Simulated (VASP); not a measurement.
# WS (Pm-3m) in VASP: electric field gradients with PBE

Aim: the electric field gradients of WS with PBE.

Program: VASP 6.6.1. These are calculated values, not measurements. Logs are shortened: lines on timing, memory, paths and dates and some standing lists are left out, and cuts for length are marked.

### Step 1. The cell of the first run

It takes space group Pm-3m (No. 221, cubic). The conventional cell has a = 3.008 Å, b = 3.008 Å, c = 3.008 Å, α = 90.00°, β = 90.00°, γ = 90.00°. W (site symmetry m-3m) has 8 S at 2.60 Å and 6 W at 3.01 Å within 3.4 Å. S (site symmetry m-3m) has 8 W at 2.60 Å and 6 S at 3.01 Å within 3.4 Å.

### Step 2. Electric field gradients, PBE

Input file INCAR:

```
SYSTEM = WS
PREC = Accurate ; ENCUT = 400
EDIFF = 1E-8 ; ISMEAR = -1
SIGMA = 0.05 ; LREAL = .False.
LASPH = .True. ; NELM = 120
ALGO = Normal ; ISIF = 2
LWAVE = .False. ; LCHARG = .False.
GGA = PE ; LEFG = .True.
NBANDS = 17 ; GGA_COMPAT = .False.
```

Input file KPOINTS:

```
Automatic mesh
0
Gamma
  9 9 9
  0 0 0
```

Input file POSCAR:

```
WS
1.0
    3.0078900000      0.0000000000      0.0000000000
    0.0000000000      3.0078900000      0.0000000000
    0.0000000000      0.0000000000      3.0078900000
W S
1 1
Direct
    0.5000000000      0.5000000000      0.5000000000
    0.0000000000      0.0000000000      0.0000000000
```

Potentials or basis: VASP PAW PBE potentials, release 64 (W_sv, S).

Command:

```console
$ cat potpaw_PBE.64/W_sv/POTCAR potpaw_PBE.64/S/POTCAR > POTCAR
$ mpirun -np 1 vasp_std > vasp.out
```

OUTCAR:

```text
SYSTEM = WS
   PREC = Accurate
   ENCUT = 400
   EDIFF = 1E-8
   ISMEAR = -1
   LREAL = .False.
   LASPH = .True.
   NELM = 120
   ISIF = 2
   GGA = PE

 ion  position               nearest neighbor table
   1  0.500  0.500  0.500-   2 2.60   2 2.60   2 2.60   2 2.60   2 2.60   2 2.60   2 2.60   2 2.60

   2  0.000  0.000  0.000-   1 2.60   1 2.60   1 2.60   1 2.60   1 2.60   1 2.60   1 2.60   1 2.60

  LATTYP: Found a simple cubic cell.
 ALAT       =     3.0078900000

  Lattice vectors:

 A1 = (   3.0078900000,   0.0000000000,   0.0000000000)
 A2 = (   0.0000000000,   3.0078900000,   0.0000000000)
 A3 = (   0.0000000000,   0.0000000000,   3.0078900000)

Analysis of symmetry for initial positions (statically):
=====================================================================
 Subroutine PRICEL returns:
 Original cell was already a primitive cell.

 Routine SETGRP: Setting up the symmetry group for a
 simple cubic supercell.

 Subroutine GETGRP returns: Found 48 space group operations
 (whereof 48 operations were pure point group operations)
 out of a pool of 48 trial point group operations.

The static configuration has the point symmetry O_h .

Analysis of symmetry for dynamics (positions and initial velocities):
=====================================================================
 Subroutine PRICEL returns:
 Original cell was already a primitive cell.

 Routine SETGRP: Setting up the symmetry group for a
 simple cubic supercell.

 Subroutine GETGRP returns: Found 48 space group operations
 (whereof 48 operations were pure point group operations)
 out of a pool of 48 trial point group operations.

The dynamic configuration has the point symmetry O_h .

 Subroutine INISYM returns: Found 48 space group operations
 (whereof 48 operations are pure point group operations),
 and found     1 'primitive' translations

----------------------------------------------------------------------------------------

                                     Primitive cell

  volume of cell :      27.2136

  direct lattice vectors                    reciprocal lattice vectors
     3.007890000  0.000000000  0.000000000     0.332458966  0.000000000  0.000000000
     0.000000000  3.007890000  0.000000000     0.000000000  0.332458966  0.000000000
     0.000000000  0.000000000  3.007890000     0.000000000  0.000000000  0.332458966

  length of vectors
     3.007890000  3.007890000  3.007890000     0.332458966  0.332458966  0.332458966

  position of ions in fractional coordinates (direct lattice)
     0.500000000  0.500000000  0.500000000
     0.000000000  0.000000000  0.000000000

  ion indices of the primitive-cell ions
   primitive index   ion index
                 1           1
                 2           2

----------------------------------------------------------------------------------------

 KPOINTS: Automatic mesh

Automatic generation of k-mesh.
 Grid dimensions read from file:
 generate k-points for:    9    9    9

 Generating k-lattice:

  Cartesian coordinates                     Fractional coordinates (reciprocal lattice)
     0.036939885  0.000000000  0.000000000     0.111111111  0.000000000  0.000000000
     0.000000000  0.036939885  0.000000000     0.000000000  0.111111111  0.000000000
     0.000000000  0.000000000  0.036939885     0.000000000  0.000000000  0.111111111

  Length of vectors
     0.036939885  0.036939885  0.036939885

  Shift w.r.t. Gamma in fractional coordinates (k-lattice)
     0.000000000  0.000000000  0.000000000

 Subroutine IBZKPT returns following result:
 ===========================================

 Found     35 irreducible k-points:

 Following reciprocal coordinates:
            Coordinates               Weight
  0.000000  0.000000  0.000000      1.000000
  0.111111  0.000000  0.000000      6.000000
  0.222222  0.000000  0.000000      6.000000
  0.333333  0.000000  0.000000      6.000000
  0.444444  0.000000  0.000000      6.000000
  0.111111  0.111111  0.000000     12.000000
[... 16 lines left out ...]
  0.333333  0.333333  0.111111     24.000000
  0.444444  0.333333  0.111111     48.000000
 [... further k-points ...]
   k-points           NKPTS =     35   k-points in BZ     NKDIM =     35   number of bands    NBANDS=     17
   number of dos      NEDOS =    301   number of ions     NIONS =      2
   total plane-waves  NPLWV =   8000
   dimension x,y,z NGX =    20 NGY =   20 NGZ =   20
   dimension x,y,z NGXF=    40 NGYF=   40 NGZF=   40
   ions per type =               1   1
   NGX,Y,Z   is equivalent  to a cutoff of  11.05, 11.05, 11.05 a.u.
   NGXF,Y,Z  is equivalent  to a cutoff of  22.11, 22.11, 22.11 a.u.
 SYSTEM =  WS
   PREC   = accura    normal or accurate (medium, high low for compatibility)
   ISTART =      0    job   : 0-new  1-cont  2-samecut
   ICHARG =      2    charge: 1-file 2-atom 10-const
   ISPIN  =      1    spin polarized calculation?
   LNONCOLLINEAR =      F non collinear calculations
   LSORBIT =      F    spin-orbit coupling
   LASPH  =      T    aspherical Exc in radial PAW
   ENCUT  =  400.0 eV  29.40 Ry    5.42 a.u.   4.91  4.91  4.91*2*pi/ulx,y,z
   NELM   =    120;   NELMIN=  2; NELMDL= -5     # of ELM steps
   EDIFF  = 0.1E-07   stopping-criterion for ELM
   LREAL  =      F    real-space projection
   EDIFFG = 0.1E-06   stopping-criterion for IOM
   NSW    =      0    number of steps for IOM
   IBRION =     -1    ionic relax: 0-MD 1-quasi-New 2-CG
   NFREE  =      0    steps in history (QN), initial steepest desc. (CG)
   ISIF   =      2    stress and relaxation
   ISYM   =      2    0-nonsym 1-usesym 2-fastsym
   POTIM  = 0.5000    time-step for ionic-motion
   TEBEG  =    0.0;   TEEND  =   0.0 temperature during run
   PSTRESS=    0.0 pullay stress
   NELECT =      20.0000    total number of electrons
   NUPDOWN=      -1.0000    fix difference up-down
   EMIN   =  10.00;   EMAX   =-10.00  energy-range for DOS
   EFERMI =   0.00;   METHOD = LEGACY
   ISMEAR =    -1;   SIGMA  =   0.05  broadening in eV -4-tet -1-fermi 0-gaus
   EFERMI_NEDOS =   21; number of points for ismear=-14 and -15
   IALGO  =     38    algorithm
   IMIX   =      4    mixing-type and parameters
     AMIX     =   0.40;   BMIX     =  1.00
     AMIX_MAG =   1.60;   BMIX_MAG =  1.00
  volume/ion in A,a.u.               =      13.61        91.82
  Fermi-wavevector in a.u.,A,eV,Ry     =   1.477371  2.791826 29.696414  2.182625
  Thomas-Fermi vector in A             =   2.591783
   LORBIT       =      0    0 simple, 1 ext, 2 COOP (PROOUT), +10 PAW based schemes
   GGA     = PE    functional components
   LHFCALC =     F    Hartree Fock is set to
   AEXX    =    0.0000 exact exchange contribution
   IVDW    =     0    specifies the selected vdW correction
   LEPSILON=     F    determine dielectric tensor
   LRPA    =     F    only Hartree local field effects (RPA)
 non-spin polarized calculation
  energy-cutoff  :      400.00
  volume of cell :       27.21
 maximum number of plane-waves:       503
 NGX is ok and might be reduce to    20

 number of electron      19.9999996 magnetization

 Free energy of the ion-electron system (eV)
  ---------------------------------------------------
  ext. energy  EPLUGINS =         0.00000000
  ---------------------------------------------------
  free energy    TOTEN  =       -16.61485620 eV

  energy without entropy =      -16.60186801  energy(sigma->0) =      -16.60836210

 E-fermi :  12.6247     XC(G=0): -13.2536

 val. band max:       12.5830736226   @ k =   0.3333   0.2222   0.0000
 cond. band min:      12.6361426768   @ k =   0.2222   0.2222   0.0000
 fundamental gap:      0.0530690542
 Fermi energy:        12.6247104689

 k-point     1 :       0.0000    0.0000    0.0000
  band No.  band energies     occupation
      1     -61.8029      2.00000
      2     -25.8896      2.00000
      3     -25.8896      2.00000
      4     -25.8896      2.00000
      5      -4.9700      2.00000
      6       8.0706      2.00000
[... 9 lines left out ...]
     16      22.2313      0.00000
     17      29.5904      0.00000
[... 441 lines left out ...]
 k-point    24 :       0.4444    0.3333    0.1111
  band No.  band energies     occupation
      1     -61.7693      2.00000
      2     -26.2371      2.00000
      3     -26.1398      2.00000
      4     -25.8699      2.00000
      5      -2.3608      2.00000
      6       4.3962      2.00000
[... 9 lines left out ...]
     16      23.4540      0.00000
     17      23.8404      0.00000

 [... further k-points ...]

------------------------ aborting loop because EDIFF is reached ----------------------------------------

  FORCE on cell =-STRESS in cart. coord.  units (eV):
  Direction    XX          YY          ZZ          XY          YZ          ZX
  --------------------------------------------------------------------------------------
  -------------------------------------------------------------------------------------
  Total        0.1341588      0.1341588      0.1341588      0.0000000      0.0000000      0.0000000
  in kB        7.8984868      7.8984868      7.8984868      0.0000000      0.0000000      0.0000000
  external PRESSURE =       7.8984868 kB  Pullay stress =       0.0000000 kB

 VOLUME and BASIS-vectors are now :
 -----------------------------------------------------------------------------
  energy-cutoff  :      400.00
  volume of cell :       27.21
      direct lattice vectors                 reciprocal lattice vectors
     3.007890000  0.000000000  0.000000000     0.332458966  0.000000000  0.000000000
     0.000000000  3.007890000  0.000000000     0.000000000  0.332458966  0.000000000
     0.000000000  0.000000000  3.007890000     0.000000000  0.000000000  0.332458966

 POSITION                                       TOTAL-FORCE (eV/Angst)
 -----------------------------------------------------------------------------------
      1.50395      1.50395      1.50395         0.000000      0.000000      0.000000
      0.00000      0.00000      0.00000         0.000000      0.000000      0.000000
 -----------------------------------------------------------------------------------
    total drift:                               -0.000000      0.000000      0.000000

  FREE ENERGIE OF THE ION-ELECTRON SYSTEM (eV)
  ---------------------------------------------------
  free  energy   TOTEN  =       -16.6148561960 eV

  energy  without entropy=      -16.6018680123  energy(sigma->0) =      -16.60836210

 Electric field gradients (V/A^2)
---------------------------------------------------------------------
 ion       V_xx      V_yy      V_zz      V_xy      V_xz      V_yz
---------------------------------------------------------------------
   1       0.000    -0.000    -0.000    -0.000     0.000     0.000
   2       0.000     0.000     0.000    -0.000    -0.000    -0.000
---------------------------------------------------------------------

 Electric field gradients after diagonalization (V/A^2)
 (convention: |V_zz| > |V_xx| > |V_yy|)
----------------------------------------------------------------------
 ion       V_xx      V_yy      V_zz     asymmetry (V_yy - V_xx)/ V_zz
----------------------------------------------------------------------
   1      -0.000    -0.000     0.000       0.260
   2       0.000     0.000     0.000      -0.324
----------------------------------------------------------------------

           NMR quadrupolar parameters

 Cq : quadrupolar parameter    Cq=e*Q*V_zz/h
 eta: asymmetry parameters     (V_yy - V_xx)/ V_zz
 Q  : nuclear electric quadrupole moment in mb (millibarn)
----------------------------------------------------------------------
 ion       Cq(MHz)       eta       Q (mb)
----------------------------------------------------------------------
   1       0.000       0.260       1.000
   2       0.000      -0.324       1.000
----------------------------------------------------------------------
```

It took 8.9 s on 1 thread of Intel Xeon 8481C, shared host; peak memory 0.13 GiB.

What came out:

```
Free energy                             : -16.6149 eV
Pressure                                : 0.8 GPa
Band gap on the k mesh                  : zero (bands 10 and 11 overlap by 2.50 eV)
Largest electric field gradient by atom : under 0.05 V/Å² on every atom
```

Caveat: spin-orbit coupling is left out, which moves the levels of the heavy elements.

The gap in the log of VASP goes by the Fermi energy; the results here count the filled bands.